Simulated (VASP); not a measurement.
# TePt (R-3m) in VASP: further runs

TePt is run at these levels: PBEsol; tasks: single point.

Everything below comes from runs of VASP 6.6.1. Logs are shortened: lines on timing, memory, paths and dates and some standing lists are left out, and cuts for length are marked.

### 1 The cell of the first run

It takes space group R-3m (No. 166, trigonal). The conventional cell has a = 3.991 Å, b = 3.991 Å, c = 20.741 Å, α = 90.00°, β = 90.00°, γ = 120.00°. Te (site symmetry 3m) has 3 Pt at 2.61 Å within 3.4 Å. Within 3.4 Å of Pt (site symmetry 3m) lie 3 Te at 2.61 Å and 3 Pt at 2.73 Å.

### 2 Single point, PBEsol (23.84 Å³/atom)

INCAR

```
PREC     = Accurate       # precision mode
ENCUT    = 520            # plane-wave cutoff, eV
EDIFF    = 1E-6           # SCF threshold, eV
ISMEAR   = 0              # smearing method
SIGMA    = 0.1            # smearing width, eV
LREAL    = F              # projectors in reciprocal space
LASPH    = T              # aspherical terms in the spheres
NELM     = 60             # most SCF steps
ALGO     = Normal         # electronic algorithm
ISIF     = 2              # what is computed and relaxed
LWAVE    = F              # write WAVECAR
LCHARG   = F              # write CHGCAR
GGA      = PS             # functional
NBANDS   = 24             # bands
```

KPOINTS

```
Automatic mesh
0
Gamma
  12 12 12
```

POSCAR

```
TePt
1.0
    1.9953696198      1.1520271871      6.9136506114
   -1.9953696198      1.1520271871      6.9136506114
    0.0000000000     -2.3040543743      6.9136506113
Te Pt
2 2
Direct
    0.5942890924      0.5942890924      0.5942890924
    0.4057109076      0.4057109076      0.4057109076
    0.8684433900      0.8684433900      0.8684433900
    0.1315566100      0.1315566100      0.1315566100
```

Potentials or basis: VASP PAW PBE potentials, release 64 (Te, Pt).

On the command line:

```console
cat potpaw_PBE.64/Te/POTCAR potpaw_PBE.64/Pt/POTCAR > POTCAR
mpirun -np 1 vasp_std > vasp.out
```

OUTCAR:

```text
PREC = Accurate
   ENCUT = 520
   EDIFF = 1E-6
   ISMEAR = 0
   LREAL = F
   LASPH = T
   NELM = 60
   ISIF = 2
   GGA = PS

 ion  position               nearest neighbor table
   1  0.594  0.594  0.594-   3 2.61   3 2.61   3 2.61   4 3.54   4 3.54   4 3.54
   2  0.406  0.406  0.406-   4 2.61   4 2.61   4 2.61   3 3.54   3 3.54   3 3.54
   3  0.868  0.868  0.868-   1 2.61   1 2.61   1 2.61   4 2.73   4 2.73   4 2.73   2 3.54   2 3.54
                             2 3.54
   4  0.132  0.132  0.132-   2 2.61   2 2.61   2 2.61   3 2.73   3 2.73   3 2.73   1 3.54   1 3.54
                             1 3.54

  LATTYP: Found a trigonal (rhomboedric) cell.
 ALAT       =     7.2874708463
 COS(alpha) =     0.8500580874

  Lattice vectors:

 A1 = (   1.9953696198,   1.1520271871,   6.9136506114)
 A2 = (  -1.9953696198,   1.1520271871,   6.9136506114)
 A3 = (   0.0000000000,  -2.3040543743,   6.9136506113)

Analysis of symmetry for initial positions (statically):
=====================================================================
 Subroutine PRICEL returns:
 Original cell was already a primitive cell.

 Routine SETGRP: Setting up the symmetry group for a
 trigonal (rhombohedral) supercell.

 Subroutine GETGRP returns: Found 12 space group operations
 (whereof 12 operations were pure point group operations)
 out of a pool of 12 trial point group operations.

The static configuration has the point symmetry D_3d.

Analysis of symmetry for dynamics (positions and initial velocities):
=====================================================================
 Subroutine PRICEL returns:
 Original cell was already a primitive cell.

 Routine SETGRP: Setting up the symmetry group for a
 trigonal (rhombohedral) supercell.

 Subroutine GETGRP returns: Found 12 space group operations
 (whereof 12 operations were pure point group operations)
 out of a pool of 12 trial point group operations.

The dynamic configuration has the point symmetry D_3d.

 Subroutine INISYM returns: Found 12 space group operations
 (whereof 12 operations are pure point group operations),
 and found     1 'primitive' translations

----------------------------------------------------------------------------------------

                                     Primitive cell

  volume of cell :      95.3553

  direct lattice vectors                    reciprocal lattice vectors
     1.995369620  1.152027187  6.913650611     0.250580141  0.144672512  0.048213795
    -1.995369620  1.152027187  6.913650611    -0.250580141  0.144672512  0.048213795
     0.000000000 -2.304054374  6.913650611     0.000000000 -0.289345023  0.048213795

  length of vectors
     7.287470846  7.287470846  7.287470846     0.293334472  0.293334472  0.293334472

  position of ions in fractional coordinates (direct lattice)
     0.594289092  0.594289092  0.594289092
     0.405710908  0.405710908  0.405710908
     0.868443390  0.868443390  0.868443390
     0.131556610  0.131556610  0.131556610

  ion indices of the primitive-cell ions
   primitive index   ion index
                 1           1
                 2           2
                 3           3
                 4           4

----------------------------------------------------------------------------------------

 KPOINTS: Automatic mesh

Automatic generation of k-mesh.
 Grid dimensions read from file:
 generate k-points for:   12   12   12

 Generating k-lattice:

  Cartesian coordinates                     Fractional coordinates (reciprocal lattice)
     0.020881678  0.012056043  0.004017816     0.083333333  0.000000000  0.000000000
    -0.020881678  0.012056043  0.004017816     0.000000000  0.083333333  0.000000000
     0.000000000 -0.024112085  0.004017816     0.000000000  0.000000000  0.083333333

  Length of vectors
     0.024444539  0.024444539  0.024444539

  Shift w.r.t. Gamma in fractional coordinates (k-lattice)
     0.000000000  0.000000000  0.000000000

 Subroutine IBZKPT returns following result:
 ===========================================

 Found    189 irreducible k-points:

 Following reciprocal coordinates:
            Coordinates               Weight
  0.000000  0.000000  0.000000      1.000000
  0.083333  0.000000  0.000000      6.000000
  0.166667  0.000000  0.000000      6.000000
  0.250000  0.000000  0.000000      6.000000
  0.333333 -0.000000  0.000000      6.000000
  0.416667  0.000000  0.000000      6.000000
[... 16 lines left out ...]
  0.500000  0.166667  0.000000     12.000000
 -0.416667  0.166667  0.000000     12.000000
 [... further k-points ...]
   k-points           NKPTS =    189   k-points in BZ     NKDIM =    189   number of bands    NBANDS=     24
   number of dos      NEDOS =    301   number of ions     NIONS =      4
   total plane-waves  NPLWV = 157464
   dimension x,y,z NGX =    54 NGY =   54 NGZ =   54
   dimension x,y,z NGXF=   108 NGYF=  108 NGZF=  108
   ions per type =               2   2
   NGX,Y,Z   is equivalent  to a cutoff of  12.32, 12.32, 12.32 a.u.
   NGXF,Y,Z  is equivalent  to a cutoff of  24.64, 24.64, 24.64 a.u.
 SYSTEM =  unknown system
   PREC   = accura    normal or accurate (medium, high low for compatibility)
   ISTART =      0    job   : 0-new  1-cont  2-samecut
   ICHARG =      2    charge: 1-file 2-atom 10-const
   ISPIN  =      1    spin polarized calculation?
   LNONCOLLINEAR =      F non collinear calculations
   LSORBIT =      F    spin-orbit coupling
   LASPH  =      T    aspherical Exc in radial PAW
   ENCUT  =  520.0 eV  38.22 Ry    6.18 a.u.  13.55 13.55 13.55*2*pi/ulx,y,z
   NELM   =     60;   NELMIN=  2; NELMDL= -5     # of ELM steps
   EDIFF  = 0.1E-05   stopping-criterion for ELM
   LREAL  =      F    real-space projection
   EDIFFG = 0.1E-04   stopping-criterion for IOM
   NSW    =      0    number of steps for IOM
   IBRION =     -1    ionic relax: 0-MD 1-quasi-New 2-CG
   NFREE  =      0    steps in history (QN), initial steepest desc. (CG)
   ISIF   =      2    stress and relaxation
   ISYM   =      2    0-nonsym 1-usesym 2-fastsym
   POTIM  = 0.5000    time-step for ionic-motion
   TEBEG  =    0.0;   TEEND  =   0.0 temperature during run
   PSTRESS=    0.0 pullay stress
   NELECT =      32.0000    total number of electrons
   NUPDOWN=      -1.0000    fix difference up-down
   EMIN   =  10.00;   EMAX   =-10.00  energy-range for DOS
   EFERMI =   0.00;   METHOD = LEGACY
   ISMEAR =     0;   SIGMA  =   0.10  broadening in eV -4-tet -1-fermi 0-gaus
   EFERMI_NEDOS =   21; number of points for ismear=-14 and -15
   IALGO  =     38    algorithm
   IMIX   =      4    mixing-type and parameters
     AMIX     =   0.40;   BMIX     =  1.00
     AMIX_MAG =   1.60;   BMIX_MAG =  1.00
  volume/ion in A,a.u.               =      23.84       160.87
  Fermi-wavevector in a.u.,A,eV,Ry     =   1.137653  2.149853 17.609406  1.294255
  Thomas-Fermi vector in A             =   2.274358
   LORBIT       =      0    0 simple, 1 ext, 2 COOP (PROOUT), +10 PAW based schemes
   GGA     = PS    functional components
   LHFCALC =     F    Hartree Fock is set to
   AEXX    =    0.0000 exact exchange contribution
   IVDW    =     0    specifies the selected vdW correction
   LEPSILON=     F    determine dielectric tensor
   LRPA    =     F    only Hartree local field effects (RPA)
 non-spin polarized calculation
 Gauss-broadening in eV      SIGMA  =   0.10
  energy-cutoff  :      520.00
  volume of cell :       95.36
 maximum number of plane-waves:      2599
   NGX = 27   NGY = 27   NGZ = 27

 number of electron      32.0000002 magnetization

 Free energy of the ion-electron system (eV)
  ---------------------------------------------------
  ext. energy  EPLUGINS =         0.00000000
  ---------------------------------------------------
  free energy    TOTEN  =       -22.31116802 eV

  energy without entropy =      -22.30071733  energy(sigma->0) =      -22.30594267

 E-fermi :   7.5795     XC(G=0): -10.7395

 val. band max:        7.5710004952   @ k =   0.5000   0.2500   0.1667
 cond. band min:       7.5836815753   @ k =  -0.3333   0.5000   0.1667
 fundamental gap:      0.0126810801
 Fermi energy:         7.5794642524

 k-point     1 :       0.0000    0.0000    0.0000
  band No.  band energies     occupation
      1      -5.4707      2.00000
      2      -4.2022      2.00000
      3       1.0775      2.00000
      4       2.1891      2.00000
      5       2.1891      2.00000
      6       2.8400      2.00000
[... 16 lines left out ...]
     23      13.9356      0.00000
     24      15.4311      0.00000

 k-point     2 :       0.0833    0.0000    0.0000
  band No.  band energies     occupation
      1      -5.4014      2.00000
      2      -4.1746      2.00000
      3       1.1450      2.00000
      4       2.2017      2.00000
      5       2.2263      2.00000
      6       2.7430      2.00000
[... 16 lines left out ...]
     23      14.1027      0.00000
     24      14.8526      0.00000

 k-point     3 :       0.1667    0.0000    0.0000
  band No.  band energies     occupation
      1      -5.2035      2.00000
      2      -4.0936      2.00000
      3       1.3119      2.00000
      4       2.1999      2.00000
      5       2.2522      2.00000
      6       2.6164      2.00000
[... 16 lines left out ...]
     23      14.5262      0.00000
     24      14.6887      0.00000

 k-point     4 :       0.2500    0.0000    0.0000
  band No.  band energies     occupation
      1      -4.9090      2.00000
      2      -3.9698      2.00000
      3       1.4467      2.00000
      4       1.8654      2.00000
      5       2.3528      2.00000
      6       2.8605      2.00000
[... 16 lines left out ...]
     23      15.0192      0.00000
     24      15.5105      0.00000

 k-point     5 :       0.3333   -0.0000    0.0000
  band No.  band energies     occupation
      1      -4.5744      2.00000
      2      -3.8348      2.00000
      3       1.2982      2.00000
      4       1.6946      2.00000
      5       2.4953      2.00000
      6       3.2636      2.00000
[... 451 lines left out ...]
 k-point    22 :       0.4167    0.1667    0.0000
  band No.  band energies     occupation
      1      -4.4160      2.00000
      2      -3.8282      2.00000
      3       1.3458      2.00000
      4       1.8780      2.00000
      5       2.6262      2.00000
      6       2.9249      2.00000
[... 16 lines left out ...]
     23      14.8559      0.00000
     24      15.1012      0.00000

 k-point    23 :       0.5000    0.1667    0.0000
  band No.  band energies     occupation
      1      -4.1720      2.00000
      2      -3.7274      2.00000
      3       1.2942      2.00000
      4       1.8028      2.00000
      5       2.6570      2.00000
      6       2.9540      2.00000
[... 16 lines left out ...]
     23      14.8639      0.00000
     24      16.4128      0.00000

 k-point    24 :      -0.4167    0.1667    0.0000
  band No.  band energies     occupation
      1      -4.0822      2.00000
      2      -3.6828      2.00000
      3       1.3455      2.00000
      4       1.6990      2.00000
      5       2.7137      2.00000
      6       2.9393      2.00000
[... 16 lines left out ...]
     23      14.9600      0.00000
     24      16.3760      0.00000

 [... further k-points ...]
[... 5 lines left out ...]
  --------------------------------------------------------------------------------------
  -------------------------------------------------------------------------------------
  Total       -1.6609661     -1.6609661     -1.6361784      0.0000000     -0.0000000      0.0000000
  in kB      -27.9078635    -27.9078635    -27.4913759      0.0000000     -0.0000000      0.0000000
  external PRESSURE =     -27.7690343 kB  Pullay stress =       0.0000000 kB

 VOLUME and BASIS-vectors are now :
 -----------------------------------------------------------------------------
  energy-cutoff  :      520.00
  volume of cell :       95.36
      direct lattice vectors                 reciprocal lattice vectors
     1.995369620  1.152027187  6.913650611     0.250580141  0.144672512  0.048213795
    -1.995369620  1.152027187  6.913650611    -0.250580141  0.144672512  0.048213795
     0.000000000 -2.304054374  6.913650611     0.000000000 -0.289345023  0.048213795

 POSITION                                       TOTAL-FORCE (eV/Angst)
 -----------------------------------------------------------------------------------
      0.00000     -0.00000     12.32612         0.000000      0.000000     -0.006754
      0.00000     -0.00000      8.41483         0.000000     -0.000000      0.006754
      0.00000     -0.00000     18.01234         0.000000      0.000000     -0.004952
      0.00000     -0.00000      2.72861         0.000000     -0.000000      0.004952
 -----------------------------------------------------------------------------------
    total drift:                               -0.000000     -0.000000      0.000000

  FREE ENERGIE OF THE ION-ELECTRON SYSTEM (eV)
  ---------------------------------------------------
  free  energy   TOTEN  =       -22.3111680215 eV

  energy  without entropy=      -22.3007173259  energy(sigma->0) =      -22.30594267
```

Run time: 18 min. Hardware: 1 thread of Intel Xeon Platinum 8488C (Sapphire Rapids), shared host; peak memory 0.65 GiB.

What came out:

| Quantity | Value |
| --- | --- |
| Free energy | -22.3112 eV |
| Pressure | -2.8 GPa |
| Largest force | 0.007 eV/Å |
| Band gap on the k mesh | zero (bands 16 and 17 overlap by 2.41 eV) |

Forces on the atoms (eV/Å):
```
Te   0.000  0.000 -0.007
Te   0.000  0.000  0.007
Pt   0.000  0.000 -0.005
Pt   0.000  0.000  0.005
```

Caveat: the PAW data sets were made with another functional, which shifts forces and pressure a little; spin-orbit coupling is left out, which moves the levels of the heavy elements.

### 3 Single point, PBEsol (21.14 Å³/atom)

This run uses another cell than the first one, of 21.14 Å³/atom.

INCAR

```
PREC = Accurate ; ENCUT = 520
EDIFF = 1E-6 ; ISMEAR = 0
SIGMA = 0.1 ; LREAL = False
LASPH = True ; NELM = 100
ALGO = Normal ; ISIF = 2
LWAVE = False ; LCHARG = False
GGA = PS ; NBANDS = 24
```

KPOINTS is that of step 2.

POSCAR

```
TePt
1.0
    1.9593992766      1.1312596998      6.3581422118
   -1.9593992766      1.1312596998      6.3581422118
    0.0000000000     -2.2625193996      6.3581422118
Te Pt
2 2
Direct
    0.6021768978      0.6021768978      0.6021768978
    0.3978231022      0.3978231022      0.3978231022
    0.8708962825      0.8708962825      0.8708962825
    0.1291037175      0.1291037175      0.1291037175
```

Potentials or basis: VASP PAW PBE potentials, release 64 (Te, Pt).

On the command line:

```console
cat potpaw_PBE.64/Te/POTCAR potpaw_PBE.64/Pt/POTCAR > POTCAR
mpirun -np 1 vasp_std > vasp.out
```

Wall time 26 min (1 thread of Intel Xeon 8259CL, shared host); peak memory 0.59 GiB.

Results (log left out):

| Quantity | Value |
| --- | --- |
| Free energy | -22.2846 eV |
| Pressure | 5.2 GPa |
| Largest force | 0.009 eV/Å |
| Band gap on the k mesh | zero (bands 16 and 17 overlap by 2.80 eV) |

Forces on the atoms (eV/Å):
```
Te   0.000  0.000 -0.009
Te   0.000  0.000  0.009
Pt   0.000  0.000 -0.002
Pt   0.000  0.000  0.002
```

Levels at points of the mesh, in eV from the Fermi level:
| k point | band 13 | band 14 | band 15 | band 16 | band 17 | band 18 | band 19 | band 20 |
| --- | --- | --- | --- | --- | --- | --- | --- | --- |
| (0.00, 0.00, 0.00) | -1.76 | 0.45 | 0.45 | 1.10 | 1.42 | 3.08 | 3.08 | 4.77 |
| (0.50, 0.00, 0.00) | -2.55 | -2.04 | -1.88 | -0.97 | 0.36 | 1.15 | 2.10 | 4.03 |
| (0.50, 0.50, 0.00) | -2.52 | -2.03 | -1.76 | -1.47 | -1.09 | 2.88 | 4.33 | 4.95 |
| (0.50, 0.50, 0.50) | -1.71 | -1.68 | 1.32 | 1.32 | 1.71 | 1.71 | 3.80 | 4.47 |

Caveat: the cell stands under pressure; the PAW data sets were made with another functional, which shifts forces and pressure a little; spin-orbit coupling is left out, which moves the levels of the heavy elements.

### 4 Single point, PBEsol (21.81 Å³/atom)

This run uses another cell than the first one, of 21.81 Å³/atom.

INCAR

```
  ALGO = Normal
  EDIFF = 1E-6
  ENCUT = 520
  GGA = PS
  ISIF = 2
  ISMEAR = 0
  LASPH = True
  LCHARG = False
  LREAL = False
  LWAVE = False
  NBANDS = 24
  NELM = 80
  PREC = Accurate
  SIGMA = 0.1
```

KPOINTS

```
k-points
0
Gamma
  12 12 12
```

POSCAR

```
TePt
1.0
    1.9711420315      1.1380393825      6.4831216010
   -1.9711420315      1.1380393825      6.4831216010
    0.0000000000     -2.2760787650      6.4831216010
Te Pt
2 2
Direct
    0.6003761629      0.6003761629      0.6003761629
    0.3996238371      0.3996238371      0.3996238371
    0.8703633578      0.8703633578      0.8703633578
    0.1296366422      0.1296366422      0.1296366422
```

On the command line:

```console
cat potpaw_PBE.64/Te/POTCAR potpaw_PBE.64/Pt/POTCAR > POTCAR
mpirun -np 1 vasp_std > vasp.out
```

Run time: 34 min. Hardware: 1 thread of Intel Xeon 8259CL, shared host; peak memory 0.65 GiB.

Results (log left out):

- Free energy: -22.3466 eV
- Pressure: 2.1 GPa
- Largest force: 0.013 eV/Å
- Band gap on the k mesh: zero (bands 16 and 17 overlap by 2.70 eV)

Forces in eV/Å, atoms in the order of the input:
```
Te   0.000  0.000 -0.013
Te   0.000  0.000  0.013
Pt   0.000  0.000  0.008
Pt   0.000  0.000 -0.008
```

Levels at points of the mesh, in eV from the Fermi level:
| k point | band 12 | band 13 | band 14 | band 15 | band 16 | band 17 | band 18 | band 19 | band 20 | band 21 |
| --- | --- | --- | --- | --- | --- | --- | --- | --- | --- | --- |
| (0.00, 0.00, 0.00) | -1.94 | -1.73 | 0.55 | 0.55 | 1.02 | 1.33 | 2.98 | 2.98 | 4.67 | 6.22 |
| (0.50, 0.00, 0.00) | -2.55 | -2.51 | -2.00 | -1.83 | -1.01 | 0.37 | 1.25 | 2.03 | 3.90 | 4.84 |
| (0.50, 0.50, 0.00) | -2.49 | -2.48 | -1.90 | -1.74 | -1.41 | -1.10 | 2.74 | 4.11 | 4.87 | 5.62 |
| (0.50, 0.50, 0.50) | -1.91 | -1.67 | -1.66 | 1.28 | 1.28 | 1.82 | 1.82 | 3.69 | 4.59 | 4.63 |

Caveat: the PAW data sets were made with another functional, which shifts forces and pressure a little; spin-orbit coupling is left out, which moves the levels of the heavy elements.

[end of part 1 of 2]

The gap in the log of VASP goes by the Fermi energy; the results here count the filled bands.